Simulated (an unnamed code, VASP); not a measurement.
Li3Si2 in VASP and in the unnamed code

```xyz
5
Lattice="3.6341 0.0000 0.0000 -1.8170 3.1472 0.0000 0.0000 0.0000 5.6541" Properties=species:S:1:pos:R:3 pbc="T T T"
Li    0.0000    0.0000    0.0000
Li    0.0000    2.0981    3.6469
Li    1.8170    1.0491    2.0072
Si    0.0000    2.0981    1.3852
Si    1.8170    1.0491    4.2688
```

Alike in both runs: task relaxation of cell and atoms; functional PBE; k mesh 6 × 6 × 4; occupations gaussian, width 0.1 eV; no spin polarisation.

```csv
,VASP,unnamed code
version,VASP 6.6.1,unnamed code
potentials or method,"VASP PAW PBE potentials, release 64 (Li_sv, Si), cutoff 600 eV","scalar-relativistic, plane waves, PAW"
valence electrons in the cell,17,17
```

|  | VASP | unnamed code | unnamed code less VASP |
| --- | --- | --- | --- |
| gap on the k mesh at the Fermi level, each at its own relaxed structure (eV) | none | none | - |
| relaxed volume (Å³/atom) | 15.87 | 15.91 | +0.039 |
| relaxed cell length with the largest relative difference (Å) | 4.147 | 4.153 | +0.0068 |

A gap of «none» marks a metal or a gap that the smearing closes.

Noted on VASP's run: the cutoff is short for stress, so the pressure is rough; the volume moved by over 15 %.

Cost of the runs:

|  | VASP | unnamed code |
| --- | --- | --- |
| wall time | not given | 15 s |
| run on | 1 core | 1 thread |
| processor | Intel Xeon 6975P-C (Granite Rapids) | Arm Neoverse V1 |
| launch command | `mpirun -np 1 vasp_std > vasp.out` | `dft run input.yaml --threads 1 --pin off --max-ram 2560MiB --backend cpu --events-out ev --progress --plain --runs-dir out` |

Each run was timed once on a host shared with other jobs, which can slow it. The unnamed code's time covers its whole relaxation, of 8 steps. The unnamed code was a development build. These times show the scale of the cost.
